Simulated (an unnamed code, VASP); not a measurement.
**One calculation of HfO2, two programs**

File POSCAR:

```
HfO2
1.0
    0.0000000000      2.5038904961      2.5386094059
    2.5038904961      0.0000000000      2.5386094059
    2.5038904961      2.5038904961      0.0000000000
Hf O
1 2
Direct
    0.0000000000      0.0000000000      0.0000000000
    0.2500000000      0.2500000000      0.2500000000
    0.7500000000      0.7500000000      0.7500000000
```

File INCAR.step1:

```
SYSTEM = HfO2
PREC     = Accurate       ! precision mode
ENCUT    = 520            ! plane-wave cutoff, eV
ISMEAR   = 0              ! smearing method
SIGMA    = 0.01           ! smearing width, eV
LREAL    = .False.        ! projectors in reciprocal space
LASPH    = .True.         ! aspherical terms in the spheres
NELM     = 150            ! most SCF steps
MAGMOM   = 0 0 0 0 0 0 0 0 0 ! initial moments
LSORBIT  = .True.         ! spin-orbit coupling
GGA_COMPAT= .False.      
LMAXMIX  = 4              ! l up to which the mixer works
NBANDS   = 35             ! bands
GGA      = PE             ! functional
ALGO     = Normal         ! electronic algorithm
EDIFF    = 1E-4           ! SCF threshold, eV
LWAVE    = .True.         ! write WAVECAR
LCHARG   = .False.        ! write CHGCAR
```

The input INCAR.step2:

```
SYSTEM = HfO2
PREC     = Accurate       ! precision mode
ENCUT    = 520            ! plane-wave cutoff, eV
EDIFF    = 1E-7           ! SCF threshold, eV
ISMEAR   = 0              ! smearing method
SIGMA    = 0.01           ! smearing width, eV
LREAL    = .False.        ! projectors in reciprocal space
LASPH    = .True.         ! aspherical terms in the spheres
NELM     = 150            ! most SCF steps
ALGO     = Normal         ! electronic algorithm
ISIF     = 2              ! what is computed and relaxed
LWAVE    = .False.        ! write WAVECAR
LCHARG   = .False.        ! write CHGCAR
MAGMOM   = 0 0 0 0 0 0 0 0 0 ! initial moments
LORBIT   = 11             ! projections on sites
LSORBIT  = .True.         ! spin-orbit coupling
GGA_COMPAT= .False.      
LORBMOM  = .True.       
LMAXMIX  = 4              ! l up to which the mixer works
METAGGA  = R2SCAN         ! meta-GGA
LMIXTAU  = .True.       
NBANDS   = 35             ! bands
ISTART   = 1
```

File KPOINTS:

```
regular mesh
0
Gamma
  8 8 8
  0 0 0
```

Input for the unnamed code:

```yaml
crystal:
  lattice:
    - [0.0, 2.5038904961, 2.5386094059]
    - [2.5038904961, 0.0, 2.5386094059]
    - [2.5038904961, 2.5038904961, 0.0]
  atoms:
    - { symbol: Hf, position: [0.0, 0.0, 0.0] }
    - { symbol: O, position: [0.25, 0.25, 0.25] }
    - { symbol: O, position: [0.75, 0.75, 0.75] }
kpoints:
  mp_grid: { grid: [8, 8, 8] }
  band_path:
    path:
      - [0.0, 0.0, 0.0]
      - [0.5, 0.0, 0.5]
      - [0.625, 0.25, 0.625]
      - [0.375, 0.375, 0.75]
      - [0.5, 0.5, 0.5]
      - [0.5, 0.25, 0.75]
      - [0.0, 0.5, 0.5]
    npoints: 1
hamiltonian:
  xc: r2scan
scf:
  occupations: { method: fixed }
  n_extra_bands: 8
magnetization:
  noncollinear: true
  spin_orbit: true
output:
  forces: true
  stress: true
  eigenvalues: true
  write_density: true
  write_potential: true
  elf: true
  volumetric_format: npy
```

Change from the starting cell: epitaxial_xy strain -1.0%.

Alike in both runs: task single point; functional r2SCAN; k mesh 8 × 8 × 8; non-collinear spin, spin-orbit coupling.

|  | VASP | unnamed code |
| --- | --- | --- |
| version | VASP 6.6.1 | unnamed code |
| potentials or method | VASP PAW PBE potentials, release 64 (Hf_pv, O) | plane waves, PAW |
| plane-wave cutoff (eV) | 520 | 500 |
| occupations | gaussian, width 0.01 eV | fixed |
| valence electrons in the cell | 22 | 38 |

|  | VASP | unnamed code | unnamed code less VASP |
| --- | --- | --- | --- |
| pressure (GPa) | 0.6 | 4.3 | +3.70 |
| traceless stress, the component that is largest in VASP (GPa) | -4.69 | -4.62 | +0.071 |

VASP's potentials were made for PBE, not for r2SCAN. VASP's potentials hold 22 valence electrons a cell and the unnamed code's 38, so a difference there can come from the potentials and not from the codes.

How long it took:

|  | unnamed code | VASP |
| --- | --- | --- |
| wall time | 5.7 s | not given |
| run on | 2 threads | 1 core |
| processor | AMD EPYC 7R13 (Zen 3) | Intel Xeon 6975P-C (Granite Rapids) |
| GPUs | 1 NVIDIA H100 GPU | none |
| launch command | not recorded | `mpirun -np 1 vasp_ncl > vasp.out` |

Each time is that of a single run on a host shared with other jobs, which can slow it. A run may also have computed things that aren't shown. The unnamed code was a development build. These times show the scale of the cost.
